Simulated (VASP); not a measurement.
Set up this calculation in VASP 6.6.1, as the native input.

```
Task                   : electric field gradients
Functional             : PBE
Potentials or basis    : VASP PAW PBE potentials, release 64 (Bi_d)
Cutoff                 : 520 eV
k mesh                 : 9 × 9 × 3
Occupations            : fermi-dirac, width 0.03 eV
Spin                   : no spin polarisation
Dipole correction      : no
Further INCAR settings : ALGO = Normal; EDIFF = 1e-08; NBANDS = 22
```

The structure of Bi lies in POSCAR:

```
Bi
1.0
    4.6134233682      0.0000000000      0.0000000000
   -2.3067116842      3.9953418354      0.0000000000
    0.0000000000      0.0000000000     12.0229525048
Bi
2
Direct
    0.3333333333      0.6666666667      0.2500000000
    0.6666666667      0.3333333333      0.7500000000
```

This isn't the form of Bi at room conditions, which is rhombohedral.

The input as run:

INCAR

```
SYSTEM = Bi
PREC = Accurate
ENCUT = 520
EDIFF = 1E-8
ISMEAR = -1
SIGMA = 0.03
LREAL = .FALSE.
LASPH = .TRUE.
NELM = 100
ALGO = Normal
ISIF = 2
LWAVE = .FALSE.
LCHARG = .FALSE.
GGA = PE
LEFG = .TRUE.
NBANDS = 22
```

KPOINTS

```
regular mesh
0
G
  9 9 3
  0 0 0
```

Potentials or basis: VASP PAW PBE potentials, release 64 (Bi_d).

The run is started by

```sh
$ cat potpaw_PBE.64/Bi_d/POTCAR > POTCAR
$ mpirun -np 1 vasp_std > vasp.out
```

It gave:

The pressure is -3.0 GPa and the band gap on the k mesh is zero (bands 15 and 16 overlap by 1.96 eV). The largest electric field gradient by atom is Bi -143.1 V/Å².

Caveat: the cell stands under tension; without QUAD_EFG the Cq values of the log hold for a quadrupole moment of 1 mb, not for the nuclei; spin-orbit coupling is left out, which moves the levels of the heavy elements.

Wall time 2.2 min on 1 thread of Intel(R) Xeon(R) Platinum 8259CL CPU @ 2.50GHz (Skylake/Cascade Lake), on a shared host, peak memory 0.37 GiB.
